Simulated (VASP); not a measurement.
A run of VASP 6.6.1 is set up as follows.

Contents of INCAR:

```
SYSTEM = SiS4
PREC = Accurate
ENCUT = 500
EDIFF = 1E-7
ISMEAR = 0
SIGMA = 0.1
LREAL = .False.
LASPH = .True.
NELM = 120
ALGO = Normal
ISIF = 3
LWAVE = .False.
LCHARG = .False.
GGA = PE
IBRION = 2
NSW = 100
EDIFFG = -0.01
GGA_COMPAT = .False.
NELMIN = 4
```

Contents of KPOINTS:

```
Automatic mesh
0
Gamma
  8 8 8
  0 0 0
```

File POSCAR:

```
SiS4
1.0
    4.4994013260      0.0000000000      0.0000000000
    0.0000000000      4.4994013260      0.0000000000
    0.0000000000      0.0000000000      4.4994013260
Si S
1 4
Direct
    0.5000000000      0.5000000000      0.5000000000
    0.0000000000      0.5000000000      0.5000000000
    0.5000000000      0.0000000000      0.5000000000
    0.5000000000      0.5000000000      0.0000000000
    0.0000000000      0.0000000000      0.0000000000
```

Potentials or basis: VASP PAW PBE potentials, release 64 (Si, S).

Run with:

```console
$ cat potpaw_PBE.64/Si/POTCAR potpaw_PBE.64/S/POTCAR > POTCAR
$ mpirun -np 1 vasp_std > vasp.out
```

**Question.** What does it give for the space group after relaxing (to 0.1 Å)?

**Answer.** Pm-3m (No. 221).

**Question.** Predict the band gap on the k mesh.

**Answer.** Zero (bands 14 and 15 overlap by 1.07 eV).

Final structure:
```
CELL_PARAMETERS angstrom
4.48481 0.00000 0.00000
0.00000 4.48481 0.00000
0.00000 0.00000 4.48481
ATOMIC_POSITIONS crystal
Si 0.50000 0.50000 0.50000
S 0.00000 0.50000 0.50000
S 0.50000 0.00000 0.50000
S 0.50000 0.50000 0.00000
S 0.00000 0.00000 0.00000
```

Time and hardware: the PBE cell relaxation behind this (5 atoms in its input) needed 76 s of wall time on one MPI rank of Intel Xeon 8259CL. The host was shared with other jobs.
